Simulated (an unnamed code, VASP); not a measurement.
## BP: VASP beside the unnamed code

```xyz
2
Lattice="3.2063 0.0000 0.0000 -1.6032 2.7768 0.0000 0.0000 0.0000 17.5000" Properties=species:S:1:pos:R:3 pbc="T T T"
B     0.0000    1.8512    4.5000
P     1.6032    0.9256    4.5000
```

Alike in both runs: task single point; functional PBE; dispersion D3(BJ); k mesh 9 × 9 × 1; occupations gaussian, width 0.05 eV; no spin polarisation.

|  | VASP | unnamed code |
| --- | --- | --- |
| version | VASP 6.6.1 | unnamed code |
| potentials or method | VASP PAW PBE potentials, release 64 (B, P), cutoff 420 eV | scalar-relativistic, plane waves, PAW |
| valence electrons in the cell | 8 | 8 |

The unnamed code gave:

| Quantity | Value |
| --- | --- |
| gap on the k mesh at the Fermi level (eV) | 0.89 |
| least direct gap on the mesh (eV) | 0.89 |

Question: Estimate VASP's values.

Answer: gap on the k mesh at the Fermi level (eV): 0.90; least direct gap on the mesh (eV): 0.90.

Run times:

- unnamed code: 2.4 s of wall time on 1 thread of an Intel Xeon Platinum 8259CL (Skylake/Cascade Lake), started by `dft run input.yaml --threads 1 --pin off --max-ram 3072MiB --backend cpu --events-out ev --progress --plain --runs-dir out`.

Each time is that of a single run on a shared host, so it is rough. A time includes anything else that the run computed. The unnamed code was a development build.
